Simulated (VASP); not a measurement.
# WSe2 in VASP: single point with PBEsol+D3(BJ)

Aim: the single point of WSe2 with PBEsol+D3(BJ).

Program: VASP 6.6.1. These are calculated values, not measurements. Logs are shortened: lines on timing, memory, paths and dates and some standing lists are left out, and cuts for length are marked.

## Step 1: The cell of the first run

The cell holds a slab with vacuum, 3 atoms: a = 3.292 Å, b = 3.292 Å, c = 25.040 Å, α = 90.00°, β = 90.00°, γ = 120.00°.

## Step 2: Single point, PBEsol+D3(BJ)

Input file INCAR:

```
PREC = Accurate
ENCUT = 400
EDIFF = 1E-6
ISMEAR = 0
SIGMA = 0.04
LREAL = F
LASPH = T
NELM = 120
ALGO = Normal
ISIF = 2
LWAVE = F
LCHARG = F
LDIPOL = T
IDIPOL = 3
DIPOL = 0.5 0.5 0.375
GGA = PS
IVDW = 12
NBANDS = 20
GGA_COMPAT = F
NELMDL = -8
```

Input file KPOINTS:

```
Automatic mesh
0
Gamma
  12 12 1
```

Input file POSCAR:

```
WSe2
1.0
    3.2924392197      0.0000000000      0.0000000000
   -1.6462196099      2.8513360047      0.0000000000
    0.0000000000      0.0000000000     25.0400000000
Se W
2 1
Direct
    0.6666666667      0.3333333333      0.3083298476
    0.6666666667      0.3333333333      0.4408427359
    0.3333333333      0.6666666667      0.3745724509
```

Potentials or basis: VASP PAW PBE potentials, release 64 (Se, W_sv).

On the command line:

```console
cat potpaw_PBE.64/Se/POTCAR potpaw_PBE.64/W_sv/POTCAR > POTCAR
mpirun -np 1 vasp_std > vasp.out
```

OUTCAR:

```text
PREC = Accurate
   ENCUT = 400
   EDIFF = 1E-6
   ISMEAR = 0
   LREAL = F
   LASPH = T
   NELM = 120
   ISIF = 2
   GGA = PS
   IVDW = 12
   NELMDL = -8
 IVDW          = 12

 ion  position               nearest neighbor table
   1  0.667  0.333  0.308-   3 2.52   3 2.52   3 2.52
   2  0.667  0.333  0.441-   3 2.52   3 2.52   3 2.52
   3  0.333  0.667  0.375-   1 2.52   1 2.52   1 2.52   2 2.52   2 2.52   2 2.52

  LATTYP: Found a hexagonal cell.
 ALAT       =     3.2924392197
 C/A-ratio  =     7.6053036454

  Lattice vectors:

 A1 = (   3.2924392197,   0.0000000000,   0.0000000000)
 A2 = (  -1.6462196099,   2.8513360047,   0.0000000000)
 A3 = (   0.0000000000,   0.0000000000,  25.0400000000)

Analysis of symmetry for initial positions (statically):
=====================================================================
 Subroutine PRICEL returns:
 Original cell was already a primitive cell.

 Routine SETGRP: Setting up the symmetry group for a
 hexagonal supercell.

 Subroutine GETGRP returns: Found  6 space group operations
 (whereof  6 operations were pure point group operations)
 out of a pool of 24 trial point group operations.

The static configuration has the point symmetry C_3v.

Analysis of symmetry for dynamics (positions and initial velocities):
=====================================================================
 Subroutine PRICEL returns:
 Original cell was already a primitive cell.

 Routine SETGRP: Setting up the symmetry group for a
 hexagonal supercell.

 Subroutine GETGRP returns: Found  6 space group operations
 (whereof  6 operations were pure point group operations)
 out of a pool of 24 trial point group operations.

The dynamic configuration has the point symmetry C_3v.

 Subroutine INISYM returns: Found  6 space group operations
 (whereof  6 operations are pure point group operations),
 and found     1 'primitive' translations

----------------------------------------------------------------------------------------

                                     Primitive cell

  volume of cell :     235.0718

  direct lattice vectors                    reciprocal lattice vectors
     3.292439220  0.000000000  0.000000000     0.303726184  0.175356394  0.000000000
    -1.646219610  2.851336005  0.000000000     0.000000000  0.350712788  0.000000000
[... 85 lines left out ...]
   IBRION =     -1    ionic relax: 0-MD 1-quasi-New 2-CG
   NFREE  =      0    steps in history (QN), initial steepest desc. (CG)
   ISIF   =      2    stress and relaxation
   ISYM   =      2    0-nonsym 1-usesym 2-fastsym
   POTIM  = 0.5000    time-step for ionic-motion
   TEBEG  =    0.0;   TEEND  =   0.0 temperature during run
   PSTRESS=    0.0 pullay stress
   NELECT =      26.0000    total number of electrons
   NUPDOWN=      -1.0000    fix difference up-down
   EMIN   =  10.00;   EMAX   =-10.00  energy-range for DOS
   EFERMI =   0.00;   METHOD = LEGACY
   ISMEAR =     0;   SIGMA  =   0.04  broadening in eV -4-tet -1-fermi 0-gaus
   EFERMI_NEDOS =   21; number of points for ismear=-14 and -15
   IALGO  =     38    algorithm
   IMIX   =      4    mixing-type and parameters
     AMIX     =   0.40;   BMIX     =  1.00
     AMIX_MAG =   1.60;   BMIX_MAG =  1.00
  volume/ion in A,a.u.               =      78.36       528.78
  Fermi-wavevector in a.u.,A,eV,Ry     =   0.785837  1.485017  8.402138  0.617540
  Thomas-Fermi vector in A             =   1.890254
   LORBIT       =      0    0 simple, 1 ext, 2 COOP (PROOUT), +10 PAW based schemes
   GGA     = PS    functional components
   LHFCALC =     F    Hartree Fock is set to
   AEXX    =    0.0000 exact exchange contribution
   IVDW    =    12    specifies the selected vdW correction
   LEPSILON=     F    determine dielectric tensor
   LRPA    =     F    only Hartree local field effects (RPA)
 non-spin polarized calculation
 Gauss-broadening in eV      SIGMA  =   0.04
  energy-cutoff  :      400.00
  volume of cell :      235.07
 maximum number of plane-waves:      4317
 NGX is ok and might be reduce to    24
   NGX = 11   NGY = 11   NGZ = 81

 dipolmoment           0.000000      0.000000      0.000000 electrons x Angstroem

 number of electron      25.9999995 magnetization

 dipolmoment           0.000000      0.000000     -0.000034 electrons x Angstroem

 Free energy of the ion-electron system (eV)
  ---------------------------------------------------
  ext. energy  EPLUGINS =         0.00000000
  ---------------------------------------------------
  free energy    TOTEN  =       -23.22993568 eV

  energy without entropy =      -23.22993568  energy(sigma->0) =      -23.22993568

 E-fermi :  -2.1294     XC(G=0):  -3.2147

 val. band max:       -2.3351755156   @ k =   0.3333   0.3333   0.0000
 cond. band min:      -0.7478341612   @ k =   0.3333   0.3333   0.0000
 fundamental gap:      1.5873413545
 Fermi energy:        -2.1294234879

 k-point     1 :       0.0000    0.0000    0.0000
  band No.  band energies     occupation
      1     -76.2914      2.00000
      2     -40.5424      2.00000
      3     -40.4161      2.00000
      4     -40.4161      2.00000
      5     -17.1841      2.00000
      6     -15.8548      2.00000
[... 426 lines left out ...]
     19       4.1360      0.00000
     20       6.3941      0.00000

------------------------ aborting loop because EDIFF is reached ----------------------------------------

 vacuum level on the upper side and lower side of the slab       (xc-potential included)        -0.008        -0.007

 Edisp (eV)   -0.85061

 E8    (eV) :    -0.5932

  FORCE on cell =-STRESS in cart. coord.  units (eV):
  Direction    XX          YY          ZZ          XY          YZ          ZX
  --------------------------------------------------------------------------------------
  -------------------------------------------------------------------------------------
  Total      -1.22343    -1.22343     0.28130     0.00000     0.00000    -0.00000
  in kB      -8.33852    -8.33852     1.91723     0.00000     0.00000    -0.00000
  external pressure =       -4.92 kB  Pullay stress =        0.00 kB

 VOLUME and BASIS-vectors are now :
 -----------------------------------------------------------------------------
  energy-cutoff  :      400.00
  volume of cell :      235.07
      direct lattice vectors                 reciprocal lattice vectors
     3.292439220  0.000000000  0.000000000     0.303726184  0.175356394  0.000000000
    -1.646219610  2.851336005  0.000000000     0.000000000  0.350712788  0.000000000
     0.000000000  0.000000000 25.040000000     0.000000000  0.000000000  0.039936102

 POSITION                                       TOTAL-FORCE (eV/Angst)
 -----------------------------------------------------------------------------------
      1.64622      0.95045      7.72058        -0.000000     -0.000000     -0.099415
      1.64622      0.95045     11.03870         0.000000     -0.000000      0.089270
     -0.00000      1.90089      9.37929        -0.000000      0.000000      0.010145
 -----------------------------------------------------------------------------------
    total drift:                                0.000000     -0.000000     -0.000185

  FREE ENERGIE OF THE ION-ELECTRON SYSTEM (eV)
  ---------------------------------------------------
  free  energy   TOTEN  =       -24.0805480414 eV

  energy  without entropy=      -24.0805480414  energy(sigma->0) =      -24.08054804

 vacuum level on the upper side and lower side of the slab         2.819         2.818
```

OSZICAR:

```text
N       E                     dE             d eps       ncg     rms          rms(c)
DAV:   1     0.152992872755E+03    0.15299E+03   -0.11927E+04   920   0.823E+02
DAV:   2    -0.109173916453E+02   -0.16391E+03   -0.16102E+03  1072   0.208E+02
DAV:   3    -0.240592538750E+02   -0.13142E+02   -0.13082E+02  1052   0.585E+01
[... 17 lines left out ...]
DAV:  21    -0.232299207138E+02   -0.23149E-04   -0.87382E-07   816   0.237E-03    0.150E-03
DAV:  22    -0.232299274272E+02   -0.67134E-05   -0.12675E-07   728   0.116E-03    0.722E-04
DAV:  23    -0.232299333195E+02   -0.58924E-05   -0.17396E-07   672   0.964E-04    0.479E-04
DAV:  24    -0.232299353040E+02   -0.19844E-05   -0.66187E-08   700   0.549E-04    0.135E-04
DAV:  25    -0.232299356839E+02   -0.37991E-06   -0.57514E-09   564   0.196E-04
   1 F= -.24080548E+02 E0= -.24080548E+02  d E =-.101226E-14
```

Run time: 97 s. Hardware: 1 thread of Intel Xeon 8481C, shared host; peak memory 0.33 GiB.

What came out:

* Free energy: -24.0805 eV
* Largest force: 0.099 eV/Å
* Band gap on the k mesh: 1.59 eV
* Dispersion energy per atom: -0.284 eV

Forces on the atoms (eV/Å):
```
Se   0.000  0.000 -0.099
Se   0.000  0.000  0.089
W    0.000  0.000  0.010
```

Caveat: the PAW data sets were made with another functional, which shifts forces and pressure a little; spin-orbit coupling is left out, which moves the levels of the heavy elements.
